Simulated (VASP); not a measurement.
A run of VASP 6.6.1 is set up as follows.

Contents of INCAR:

```
SYSTEM = Ti2TeS
PREC = Accurate
ENCUT = 520
EDIFF = 1E-8
ISMEAR = -1
SIGMA = 0.15
LREAL = .FALSE.
LASPH = .TRUE.
NELM = 60
ALGO = Normal
ISIF = 2
LWAVE = .FALSE.
LCHARG = .FALSE.
GGA = PE
LEFG = .TRUE.
NBANDS = 26
```

Contents of KPOINTS:

```
Automatic mesh
0
G
  15 15 6
  0 0 0
```

File POSCAR:

```
Ti2TeS
1.0
    3.5331070434      0.0000000000      0.0000000000
   -1.7665535217      3.0597604539      0.0000000000
    0.0000000000      0.0000000000      6.8317908220
Ti Te S
2 1 1
Direct
    0.3333333333      0.6666666667      0.1882429243
    0.6666666667      0.3333333333      0.8117570757
    0.0000000000      0.0000000000      0.5000000000
    0.0000000000      0.0000000000      0.0000000000
```

Potentials or basis: VASP PAW PBE potentials, release 64 (Ti_sv, Te, S).

Run with:

```sh
$ cat potpaw_PBE.64/Ti_sv/POTCAR potpaw_PBE.64/Te/POTCAR potpaw_PBE.64/S/POTCAR > POTCAR
$ mpirun -np 1 vasp_std > vasp.out
```

**Question.** Predict the pressure.

**Answer.** 0.1 GPa.

**Question.** What does it give for the band gap on the k mesh?

**Answer.** Zero (bands 18 and 19 overlap by 0.57 eV).

**Question.** What does it give for the largest force?

**Answer.** 0.016 eV/Å.

Electric field gradients, principal values (V/Å²):
```csv
atom,least,middle,greatest (by size)
1 Ti,2.354,2.355,-4.709
2 Ti,2.354,2.355,-4.709
3 Te,-22.641,-22.641,45.282
4 S,5.944,5.945,-11.890
```

Caveat: without QUAD_EFG the Cq values of the log hold for a quadrupole moment of 1 mb, not for the nuclei; spin-orbit coupling is left out, which moves the levels of the heavy elements.

The VASP run behind this (4 atoms in its input) needed 7.5 min on one MPI rank of Intel Xeon 8481C. The host was shared with other jobs, which can slow a run.
